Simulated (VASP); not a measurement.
Write the native input for VASP 6.6.1 that does the following.

* Task: single point
* Functional: PBE
* Potentials or basis: VASP PAW PBE potentials, release 64 (Cs_sv, Rb_sv, Tb)
* Cutoff: 690 eV
* k mesh: 4 × 4 × 4
* Occupations: gaussian, width 0.1 eV
* Spin: no spin polarisation
* Dipole correction: no
* Second try: not_converged
* Further INCAR settings: ALGO = All; EDIFF = 1e-06; NBANDS = 36

The structure of CsRb3Tb lies in POSCAR:

```
CsRb3Tb
1.0
    7.9762122594      0.0000000000      0.0000000000
    0.0000000000      7.9762122594      0.0000000000
    0.0000000000      0.0000000000      7.9762122594
Cs Rb Tb
1 3 1
Direct
    0.5000000000      0.5000000000      0.5000000000
    0.5000000000      0.0000000000      0.0000000000
    0.0000000000      0.5000000000      0.0000000000
    0.0000000000      0.0000000000      0.5000000000
    0.0000000000      0.0000000000      0.0000000000
```

The cell was generated, and may not be a known phase.

These files were run (other wordings do the same):

INCAR

```
PREC = Accurate
ENCUT = 690
EDIFF = 1E-6
ISMEAR = 0
SIGMA = 0.1
LREAL = F
LASPH = T
NELM = 300
ALGO = All
ISIF = 2
LWAVE = F
LCHARG = T
GGA = PE
LVHAR = T
NBANDS = 36
GGA_COMPAT = F
LMAXMIX = 6
ISEARCH = 1
KPAR = 4
```

KPOINTS

```
regular mesh
0
Gamma
  4 4 4
```

Potentials or basis: VASP PAW PBE potentials, release 64 (Cs_sv, Rb_sv, Tb).

Run with:

```bash
$ cat potpaw_PBE.64/Cs_sv/POTCAR potpaw_PBE.64/Rb_sv/POTCAR potpaw_PBE.64/Tb/POTCAR > POTCAR
$ mpirun -np 4 vasp_std > vasp.out
```

Results of the run:

The pressure is 0.2 GPa and the band gap on the k mesh is zero (an odd number of electrons rules out a gap without spin polarisation).

Caveat: spin-orbit coupling is left out, which moves the levels of the heavy elements; semilocal functionals describe open f shells poorly, which spoils levels, moments and volumes.

It took 33 min on 4 MPI ranks on Intel(R) Xeon(R) Platinum 8259CL CPU @ 2.50GHz (Skylake/Cascade Lake), with other jobs on the host, peak memory 1.1 GiB a rank.
